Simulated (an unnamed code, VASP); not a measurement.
One calculation of Cd, two programs

```
CELL_PARAMETERS angstrom
-1.78432 1.78432 1.78432
1.78432 -1.78432 1.78432
1.78432 1.78432 -1.78432
ATOMIC_POSITIONS crystal
Cd 0.00000 0.00000 0.00000
```

Alike in both runs: task relaxation of cell and atoms; functional PBE; dispersion D3(BJ); k mesh 10 × 10 × 10; occupations fermi-dirac, width 0.05 eV; no spin polarisation.

|  | VASP | unnamed code |
| --- | --- | --- |
| version | VASP 6.6.1 | unnamed code |
| potentials or method | VASP PAW PBE potentials, release 64 (Cd) | unnamed-code PAW |
| plane-wave cutoff (eV) | 600 | 420 |
| valence electrons in the cell | 12 | 20 |

VASP gave:

```
gap on the k mesh at the Fermi level, each at its own relaxed structure (eV)  : none
relaxed volume (Å³/atom)                                                      : 21.80
relaxed length of the cell vector where the two differ most in proportion (Å) : 3.048
```

Which values does the unnamed code return?

gap on the k mesh at the Fermi level, each at its own relaxed structure (eV): none; relaxed volume (Å³/atom): 21.71; relaxed length of the cell vector where the two differ most in proportion (Å): 3.044.

A gap of «none» marks a metal or a gap that the smearing closes. VASP's potentials hold 12 valence electrons a cell and the unnamed code's 20, so a difference there can come from the potentials and not from the codes.

Noted on the unnamed code's run: the plane-wave basis is chosen anew once the cell has moved, so the energies of steps on either side of that aren't comparable.

How long it took:

|  | VASP | unnamed code |
| --- | --- | --- |
| wall time | not given | 2.3 s |
| run on | 1 core | 2 threads |
| processor | Intel Xeon Platinum 8488C (Sapphire Rapids) | Arm Neoverse V2 |
| launch command | `mpirun -np 1 vasp_std > vasp.out` | `dft run input.yaml --threads 2 --pin off --max-ram 5632MiB --backend cpu --events-out ev --progress --plain --runs-dir out` |

Each run was timed once on a host shared with other jobs, which can slow it. The unnamed code's time covers its whole relaxation, of 5 steps. The unnamed code was a development build. These times show the scale of the cost.
